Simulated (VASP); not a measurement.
# Sr2O (Pn-3m) in VASP: notebook

The runs below take Sr2O through single point, relaxation of cell and atoms, with PBEsol.

Everything below comes from runs of VASP 6.6.1. Logs are shortened: lines on timing, memory, paths and dates and some standing lists are left out, and cuts for length are marked.

## 1. The cell of the first run

Symmetry: Pn-3m, No. 224, cubic system. Conventional cell: a = 5.660 Å, b = 5.660 Å, c = 5.660 Å, α = 90.00°, β = 90.00°, γ = 90.00°. Within 3.2 Å of Sr (site symmetry -3m) lie 2 O at 2.45 Å. Within 3.2 Å of O (site symmetry -43m) lie 4 Sr at 2.45 Å.

## 2. Single point, PBEsol

The input, INCAR:

```
  ALGO = Normal
  EDIFF = 1E-6
  ENCUT = 520
  GGA = PS
  ISIF = 2
  ISMEAR = 0
  LASPH = T
  LCHARG = F
  LREAL = F
  LWAVE = F
  NBANDS = 35
  NELM = 100
  PREC = Accurate
  SIGMA = 0.1
```

The input, KPOINTS:

```
k-points
0
Gamma
  6 6 6
```

The input, POSCAR:

```
Sr2O
1.0
    5.6596907321      0.0000000000      0.0000000000
    0.0000000000      5.6596907321      0.0000000000
    0.0000000000      0.0000000000      5.6596907321
Sr O
4 2
Direct
    0.2500000000      0.2500000000      0.2500000000
    0.2500000000      0.7500000000      0.7500000000
    0.7500000000      0.7500000000      0.2500000000
    0.7500000000      0.2500000000      0.7500000000
    0.0000000000      0.0000000000      0.0000000000
    0.5000000000      0.5000000000      0.5000000000
```

Potentials or basis: VASP PAW PBE potentials, release 64 (Sr_sv, O).

Launch:

```console
$ cat potpaw_PBE.64/Sr_sv/POTCAR potpaw_PBE.64/O/POTCAR > POTCAR
$ mpirun -np 1 vasp_std > vasp.out
```

OUTCAR:

```text
EDIFF = 1E-6
   ENCUT = 520
   GGA = PS
   ISIF = 2
   ISMEAR = 0
   LASPH = T
   LREAL = F
   NELM = 100
   PREC = Accurate

 ion  position               nearest neighbor table
   1  0.250  0.250  0.250-   5 2.45   6 2.45   4 4.00   2 4.00   3 4.00   2 4.00   4 4.00   2 4.00
                             3 4.00   2 4.00   3 4.00   4 4.00   4 4.00   3 4.00
   2  0.250  0.750  0.750-   5 2.45   6 2.45   4 4.00   1 4.00   3 4.00   1 4.00   3 4.00   1 4.00
                             4 4.00   1 4.00   3 4.00   4 4.00   3 4.00   4 4.00
   3  0.750  0.750  0.250-   5 2.45   6 2.45   4 4.00   1 4.00   2 4.00   2 4.00   4 4.00   1 4.00
                             4 4.00   4 4.00   1 4.00   2 4.00   2 4.00   1 4.00
   4  0.750  0.250  0.750-   5 2.45   6 2.45   3 4.00   1 4.00   2 4.00   1 4.00   3 4.00   2 4.00
                             3 4.00   3 4.00   1 4.00   2 4.00   1 4.00   2 4.00
   5  0.000  0.000  0.000-   1 2.45   2 2.45   3 2.45   4 2.45
   6  0.500  0.500  0.500-   1 2.45   2 2.45   3 2.45   4 2.45

  LATTYP: Found a simple cubic cell.
 ALAT       =     5.6596907321

  Lattice vectors:

 A1 = (   5.6596907321,   0.0000000000,   0.0000000000)
 A2 = (   0.0000000000,   5.6596907321,   0.0000000000)
 A3 = (   0.0000000000,   0.0000000000,   5.6596907321)

Analysis of symmetry for initial positions (statically):
=====================================================================
 Subroutine PRICEL returns:
 Original cell was already a primitive cell.

 Routine SETGRP: Setting up the symmetry group for a
 simple cubic supercell.

 Subroutine GETGRP returns: Found 48 space group operations
 (whereof 24 operations were pure point group operations)
 out of a pool of 48 trial point group operations.

The static configuration has the point symmetry T_d .
 The point group associated with its full space group is O_h .

Analysis of symmetry for dynamics (positions and initial velocities):
=====================================================================
 Subroutine PRICEL returns:
 Original cell was already a primitive cell.

 Routine SETGRP: Setting up the symmetry group for a
 simple cubic supercell.

 Subroutine GETGRP returns: Found 48 space group operations
 (whereof 24 operations were pure point group operations)
 out of a pool of 48 trial point group operations.

The dynamic configuration has the point symmetry T_d .
 The point group associated with its full space group is O_h .

 Subroutine INISYM returns: Found 48 space group operations
 (whereof 24 operations are pure point group operations),
 and found     1 'primitive' translations

----------------------------------------------------------------------------------------

                                     Primitive cell

  volume of cell :     181.2918

  direct lattice vectors                    reciprocal lattice vectors
     5.659690732  0.000000000  0.000000000     0.176688100  0.000000000  0.000000000
     0.000000000  5.659690732  0.000000000     0.000000000  0.176688100  0.000000000
     0.000000000  0.000000000  5.659690732     0.000000000  0.000000000  0.176688100

  length of vectors
     5.659690732  5.659690732  5.659690732     0.176688100  0.176688100  0.176688100

  position of ions in fractional coordinates (direct lattice)
     0.250000000  0.250000000  0.250000000
     0.250000000  0.750000000  0.750000000
     0.750000000  0.750000000  0.250000000
     0.750000000  0.250000000  0.750000000
     0.000000000  0.000000000  0.000000000
     0.500000000  0.500000000  0.500000000

  ion indices of the primitive-cell ions
   primitive index   ion index
                 1           1
                 2           2
                 3           3
                 4           4
                 5           5
                 6           6

----------------------------------------------------------------------------------------

 KPOINTS: k-points

Automatic generation of k-mesh.
 Grid dimensions read from file:
 generate k-points for:    6    6    6

 Generating k-lattice:

  Cartesian coordinates                     Fractional coordinates (reciprocal lattice)
     0.029448017  0.000000000  0.000000000     0.166666667  0.000000000  0.000000000
     0.000000000  0.029448017  0.000000000     0.000000000  0.166666667  0.000000000
     0.000000000  0.000000000  0.029448017     0.000000000  0.000000000  0.166666667

  Length of vectors
     0.029448017  0.029448017  0.029448017

  Shift w.r.t. Gamma in fractional coordinates (k-lattice)
     0.000000000  0.000000000  0.000000000

 Subroutine IBZKPT returns following result:
 ===========================================

 Found     20 irreducible k-points:

 Following reciprocal coordinates:
            Coordinates               Weight
  0.000000  0.000000  0.000000      1.000000
  0.166667  0.000000  0.000000      6.000000
  0.333333  0.000000  0.000000      6.000000
  0.500000  0.000000  0.000000      3.000000
  0.166667  0.166667  0.000000     12.000000
  0.333333  0.166667  0.000000     24.000000
[... 12 lines left out ...]
  0.500000  0.500000  0.333333      6.000000
  0.500000  0.500000  0.500000      1.000000
   k-points           NKPTS =     20   k-points in BZ     NKDIM =     20   number of bands    NBANDS=     35
   number of dos      NEDOS =    301   number of ions     NIONS =      6
   total plane-waves  NPLWV =  74088
   dimension x,y,z NGX =    42 NGY =   42 NGZ =   42
   dimension x,y,z NGXF=    84 NGYF=   84 NGZF=   84
   ions per type =               4   2
   NGX,Y,Z   is equivalent  to a cutoff of  12.34, 12.34, 12.34 a.u.
   NGXF,Y,Z  is equivalent  to a cutoff of  24.67, 24.67, 24.67 a.u.
 SYSTEM =  unknown system
   PREC   = accura    normal or accurate (medium, high low for compatibility)
   ISTART =      0    job   : 0-new  1-cont  2-samecut
   ICHARG =      2    charge: 1-file 2-atom 10-const
   ISPIN  =      1    spin polarized calculation?
   LNONCOLLINEAR =      F non collinear calculations
   LSORBIT =      F    spin-orbit coupling
   LASPH  =      T    aspherical Exc in radial PAW
   ENCUT  =  520.0 eV  38.22 Ry    6.18 a.u.  10.52 10.52 10.52*2*pi/ulx,y,z
   NELM   =    100;   NELMIN=  2; NELMDL= -5     # of ELM steps
   EDIFF  = 0.1E-05   stopping-criterion for ELM
   LREAL  =      F    real-space projection
   EDIFFG = 0.1E-04   stopping-criterion for IOM
   NSW    =      0    number of steps for IOM
   IBRION =     -1    ionic relax: 0-MD 1-quasi-New 2-CG
   NFREE  =      0    steps in history (QN), initial steepest desc. (CG)
   ISIF   =      2    stress and relaxation
   ISYM   =      2    0-nonsym 1-usesym 2-fastsym
   POTIM  = 0.5000    time-step for ionic-motion
   TEBEG  =    0.0;   TEEND  =   0.0 temperature during run
   PSTRESS=    0.0 pullay stress
   NELECT =      52.0000    total number of electrons
   NUPDOWN=      -1.0000    fix difference up-down
   EMIN   =  10.00;   EMAX   =-10.00  energy-range for DOS
   EFERMI =   0.00;   METHOD = LEGACY
   ISMEAR =     0;   SIGMA  =   0.10  broadening in eV -4-tet -1-fermi 0-gaus
   EFERMI_NEDOS =   21; number of points for ismear=-14 and -15
   IALGO  =     38    algorithm
   IMIX   =      4    mixing-type and parameters
     AMIX     =   0.40;   BMIX     =  1.00
     AMIX_MAG =   1.60;   BMIX_MAG =  1.00
  volume/ion in A,a.u.               =      30.22       203.90
  Fermi-wavevector in a.u.,A,eV,Ry     =   1.079651  2.040244 15.859570  1.165645
  Thomas-Fermi vector in A             =   2.215621
   LORBIT       =      0    0 simple, 1 ext, 2 COOP (PROOUT), +10 PAW based schemes
   GGA     = PS    functional components
   LHFCALC =     F    Hartree Fock is set to
   AEXX    =    0.0000 exact exchange contribution
   IVDW    =     0    specifies the selected vdW correction
   LEPSILON=     F    determine dielectric tensor
   LRPA    =     F    only Hartree local field effects (RPA)
 non-spin polarized calculation
 Gauss-broadening in eV      SIGMA  =   0.10
  energy-cutoff  :      520.00
  volume of cell :      181.29
 maximum number of plane-waves:      4945
   NGX = 21   NGY = 21   NGZ = 21

 number of electron      51.9999984 magnetization

 Free energy of the ion-electron system (eV)
  ---------------------------------------------------
  ext. energy  EPLUGINS =         0.00000000
  ---------------------------------------------------
  free energy    TOTEN  =       -27.25197025 eV

  energy without entropy =      -27.23805653  energy(sigma->0) =      -27.24501339

 E-fermi :   2.2705     XC(G=0):  -8.4518

 val. band max:        2.2605843360   @ k =   0.3333   0.3333   0.0000
 cond. band min:       2.3958114557   @ k =   0.3333   0.3333   0.1667
 fundamental gap:      0.1352271198
 Fermi energy:         2.2705464604

 k-point     1 :       0.0000    0.0000    0.0000
  band No.  band energies     occupation
      1     -33.1010      2.00000
      2     -33.0449      2.00000
      3     -33.0449      2.00000
      4     -33.0449      2.00000
      5     -16.6840      2.00000
      6     -15.4831      2.00000
[... 27 lines left out ...]
     34       6.8616      0.00000
     35       6.8618      0.00000

 k-point     2 :       0.1667    0.0000    0.0000
  band No.  band energies     occupation
      1     -33.0972      2.00000
      2     -33.0487      2.00000
      3     -33.0449      2.00000
      4     -33.0449      2.00000
      5     -16.6263      2.00000
      6     -15.4678      2.00000
[... 27 lines left out ...]
     34       6.8652      0.00000
     35       6.8841      0.00000

 k-point     3 :       0.3333    0.0000    0.0000
  band No.  band energies     occupation
      1     -33.0870      2.00000
      2     -33.0590      2.00000
      3     -33.0449      2.00000
      4     -33.0449      2.00000
      5     -16.4559      2.00000
      6     -15.8115      2.00000
[... 27 lines left out ...]
     34       6.1809      0.00000
     35       6.1889      0.00000

 k-point     4 :       0.5000    0.0000    0.0000
  band No.  band energies     occupation
      1     -33.0730      2.00000
      2     -33.0730      2.00000
      3     -33.0449      2.00000
      4     -33.0449      2.00000
      5     -16.1800      2.00000
      6     -16.1800      2.00000
[... 27 lines left out ...]
     34       5.5552      0.00000
     35       5.5965      0.00000

 k-point     5 :       0.1667    0.1667    0.0000
  band No.  band energies     occupation
      1     -33.0937      2.00000
      2     -33.0488      2.00000
      3     -33.0480      2.00000
      4     -33.0451      2.00000
      5     -16.5749      2.00000
      6     -15.5469      2.00000
[... 486 lines left out ...]
 k-point    18 :       0.5000    0.3333    0.3333
  band No.  band energies     occupation
      1     -33.0646      2.00000
      2     -33.0611      2.00000
      3     -33.0555      2.00000
      4     -33.0540      2.00000
      5     -16.5921      2.00000
      6     -15.5760      2.00000
[... 27 lines left out ...]
     34       5.2727      0.00000
     35       5.3693      0.00000

 k-point    19 :       0.5000    0.5000    0.3333
  band No.  band energies     occupation
      1     -33.0633      2.00000
      2     -33.0576      2.00000
      3     -33.0571      2.00000
      4     -33.0571      2.00000
      5     -16.6460      2.00000
      6     -15.5102      2.00000
[... 27 lines left out ...]
     34       5.1876      0.00000
     35       5.2596      0.00000

 k-point    20 :       0.5000    0.5000    0.5000
  band No.  band energies     occupation
      1     -33.0637      2.00000
      2     -33.0571      2.00000
      3     -33.0571      2.00000
      4     -33.0571      2.00000
      5     -16.7056      2.00000
      6     -15.5004      2.00000
[... 27 lines left out ...]
     34       5.2390      0.00000
     35       5.2390      0.00000

------------------------ aborting loop because EDIFF is reached ----------------------------------------

  FORCE on cell =-STRESS in cart. coord.  units (eV):
  Direction    XX          YY          ZZ          XY          YZ          ZX
  --------------------------------------------------------------------------------------
  -------------------------------------------------------------------------------------
  Total        0.3049665      0.3049665      0.3049665     -0.0000000      0.0000000      0.0000000
  in kB        2.6951601      2.6951601      2.6951601     -0.0000000      0.0000000      0.0000000
  external PRESSURE =       2.6951601 kB  Pullay stress =       0.0000000 kB

 VOLUME and BASIS-vectors are now :
 -----------------------------------------------------------------------------
  energy-cutoff  :      520.00
  volume of cell :      181.29
      direct lattice vectors                 reciprocal lattice vectors
     5.659690732  0.000000000  0.000000000     0.176688100  0.000000000  0.000000000
     0.000000000  5.659690732  0.000000000     0.000000000  0.176688100  0.000000000
     0.000000000  0.000000000  5.659690732     0.000000000  0.000000000  0.176688100

 POSITION                                       TOTAL-FORCE (eV/Angst)
 -----------------------------------------------------------------------------------
      1.41492      1.41492      1.41492        -0.000000      0.000000     -0.000000
      1.41492      4.24477      4.24477         0.000000     -0.000000     -0.000000
      4.24477      4.24477      1.41492         0.000000     -0.000000      0.000000
      4.24477      1.41492      4.24477        -0.000000     -0.000000      0.000000
      0.00000      0.00000      0.00000         0.000000     -0.000000     -0.000000
      2.82985      2.82985      2.82985        -0.000000     -0.000000     -0.000000
 -----------------------------------------------------------------------------------
    total drift:                                0.000000      0.000000     -0.000000

  FREE ENERGIE OF THE ION-ELECTRON SYSTEM (eV)
  ---------------------------------------------------
  free  energy   TOTEN  =       -27.2519702488 eV

  energy  without entropy=      -27.2380565277  energy(sigma->0) =      -27.24501339
```

Run time: 2.9 min. Hardware: 1 thread of Intel Xeon 8259CL, shared host; peak memory 0.31 GiB.

What came out:

| Quantity | Value |
| --- | --- |
| Free energy | -27.2520 eV |
| Pressure | 0.3 GPa |
| Band gap on the k mesh | zero (bands 26 and 27 overlap by 1.04 eV) |

Caveat: the PAW data sets were made with another functional, which shifts forces and pressure a little.

(Continued in part 2 of 2.)

The gap in the log of VASP goes by the Fermi energy; the results here count the filled bands.